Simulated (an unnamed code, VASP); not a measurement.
**HfSiO4: VASP beside the unnamed code**

```
Hf Si O
1.0
     2.57310    1.48558    5.35464
    -2.57310    1.48558    5.35464
     0.00000   -2.97116    5.35464
Hf Si O
1 1 4
Direct
  0.46913 0.46913 0.46913
  0.11573 0.11573 0.11573
  0.94390 0.46673 0.94390
  0.94390 0.94390 0.46673
  0.46673 0.94390 0.94390
  0.57772 0.57772 0.57772
```

Alike in both runs: functional PBE; k mesh 6 × 6 × 6; occupations gaussian, width 0.1 eV; no spin polarisation.

The unnamed code relaxed the structure, and its values are those at the end. VASP's run is a single point on that final structure, the one shown.

|  | VASP | unnamed code |
| --- | --- | --- |
| version | VASP 6.6.1 | unnamed code |
| potentials or method | VASP PAW PBE potentials, release 64 (Hf_pv, Si, O) | scalar-relativistic, plane waves, PAW |
| plane-wave cutoff (eV) | 520 | 420 |
| valence electrons in the cell | 38 | 54 |

The unnamed code gave:

- gap on the k mesh at the Fermi level (eV): 3.37
- least direct gap on the mesh (eV): 3.37
- pressure (GPa): 0.0
- rms of the force components (eV/Å): 0.009

Problem. Estimate VASP's values.

Solution. gap on the k mesh at the Fermi level (eV): 3.36; least direct gap on the mesh (eV): 3.36; pressure (GPa): -0.1; rms of the force components (eV/Å): 0.057.

VASP's potentials hold 38 valence electrons a cell and the unnamed code's 54, so a difference there can come from the potentials and not from the codes.

Neither program's run includes spin-orbit coupling.

Time and hardware:

|  | VASP | unnamed code |
| --- | --- | --- |
| wall time | not given | 7.8 min |
| run on | 1 core | 1 thread |
| processor | Intel Xeon Platinum 8259CL (Skylake/Cascade Lake) | Intel Xeon at 2.7 GHz |
| launch command | `mpirun -np 1 vasp_std > vasp.out` | `dft run input.yaml --threads 1 --pin off --max-ram 2560MiB --backend cpu --events-out ev --progress --plain --runs-dir out` |

Each run was timed once on a shared host, so it is rough. The unnamed code's time covers its whole relaxation, of 35 steps. The unnamed code was a development build.
